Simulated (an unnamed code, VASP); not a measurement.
# One calculation of I, two programs

Contents of INCAR:

```
SYSTEM = I
ALGO = Normal
EDIFF = 1E-7
ENCUT = 520
GGA = PE
ISIF = 2
ISMEAR = 0
LASPH = .True.
LCHARG = .True.
LELF = .True.
LREAL = .False.
LVHAR = .True.
LWAVE = .False.
NBANDS = 10
NELM = 80
PREC = Accurate
SIGMA = 0.1
```

File KPOINTS:

```
k-points
0
Gamma
  18 18 18
  0 0 0
```

POSCAR

```
I
1.0
   -1.6057132694      1.6057132694      4.2978176139
    1.6057132694     -1.6057132694      4.2978176139
    1.6057132694      1.6057132694     -4.2978176139
I
1
Direct
    0.0000000000      0.0000000000      0.0000000000
```

Input for the unnamed code:

```yaml
crystal:
  lattice:
    - [-1.6057132694, 1.6057132694, 4.2978176139]
    - [1.6057132694, -1.6057132694, 4.2978176139]
    - [1.6057132694, 1.6057132694, -4.2978176139]
  atoms:
    - { symbol: I, position: [0.0, 0.0, 0.0] }
basis:
  ecutwfc: 420
kpoints:
  mp_grid: { grid: [18, 18, 18] }
hamiltonian:
  xc: pbe
scf:
  occupations: { method: gaussian, width: 0.1 }
output:
  forces: true
  stress: true
  eigenvalues: true
```

Alike in both runs: task single point; functional PBE; k mesh 18 × 18 × 18; occupations gaussian, width 0.1 eV; no spin polarisation.

|  | VASP | unnamed code |
| --- | --- | --- |
| version | VASP 6.6.1 | unnamed code |
| potentials or method | VASP PAW PBE potentials, release 64 (I) | scalar-relativistic, plane waves, PAW |
| plane-wave cutoff (eV) | 520 | 420 |
| valence electrons in the cell | 7 | 17 |

|  | VASP | unnamed code | unnamed code less VASP |
| --- | --- | --- | --- |
| gap on the k mesh at the Fermi level (eV) | none | none | - |
| pressure (GPa) | 0.6 | 0.6 | +0.03 |
| traceless stress, the component that is largest in VASP (GPa) | -0.43 | -0.47 | -0.034 |

A gap of «none» marks a metal or a gap that the smearing closes. VASP's potentials hold 7 valence electrons a cell and the unnamed code's 17, so a difference there can come from the potentials and not from the codes.

Neither program's run includes spin-orbit coupling.

Cost of the runs:

- unnamed code: 6.2 s of wall time on 1 thread (processor not recorded), started by `dft run input.yaml --threads 1 --pin off --max-ram 1331MiB --backend cpu --events-out ev --progress --plain --runs-dir out`.

Each run was timed once on a shared host, so it is rough. A time includes anything else that the run computed. The unnamed code was a development build. These times show the scale of the cost.
